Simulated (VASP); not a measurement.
Wanted: the native input for a VASP 6.6.1 run.

- Task: single point
- Functional: PBE
- Potentials or basis: VASP PAW PBE potentials, release 64 (Mo_sv, S)
- Cutoff: 500 eV
- k mesh: 10 × 10 × 2
- Occupations: fermi-dirac, width 0.01 eV
- Spin: no spin polarisation
- Dipole correction: no
- Further INCAR settings: ALGO = Normal; EDIFF = 1e-06; NBANDS = 35

The structure of MoS2 lies in POSCAR:

```
MoS2
1.0
    3.1223288738      0.0000000282      0.0000000000
   -1.5611644613      2.7040161096      0.0000000000
    0.0000000000      0.0000000000     12.0827014713
Mo S
2 4
Direct
    0.6666666667      0.3333333333      0.2500000000
    0.3333333333      0.6666666667      0.7500000000
    0.6666666667      0.3333333333      0.6213714139
    0.3333333333      0.6666666667      0.3786285861
    0.6666666667      0.3333333333      0.8786285861
    0.3333333333      0.6666666667      0.1213714139
```

These files were run (other wordings do the same):

INCAR

```
PREC = Accurate
ENCUT = 500
EDIFF = 1E-6
ISMEAR = -1
SIGMA = 0.01
LREAL = False
LASPH = True
NELM = 120
ALGO = Normal
ISIF = 2
LWAVE = False
LCHARG = False
GGA = PE
NBANDS = 35
GGA_COMPAT = False
```

KPOINTS

```
regular mesh
0
Gamma
  10 10 2
```

Potentials or basis: VASP PAW PBE potentials, release 64 (Mo_sv, S).

Run with:

```bash
$ cat potpaw_PBE.64/Mo_sv/POTCAR potpaw_PBE.64/S/POTCAR > POTCAR
$ mpirun -np 1 vasp_std > vasp.out
```

Results of the run:

```json
{"Pressure": "8.1 GPa", "Largest force": "0.398 eV/Å", "Band gap on the k mesh": "0.86 eV (least direct gap 1.98 eV)"}
```

Caveat: the cell stands under pressure; this functional lacks dispersion, which binds layers or chains, so the pressure and a relaxed spacing across them are unreliable.

It took 76 s on 1 thread of Intel(R) Xeon(R) Processor (Emerald Rapids) (shared host), peak memory 0.25 GiB.
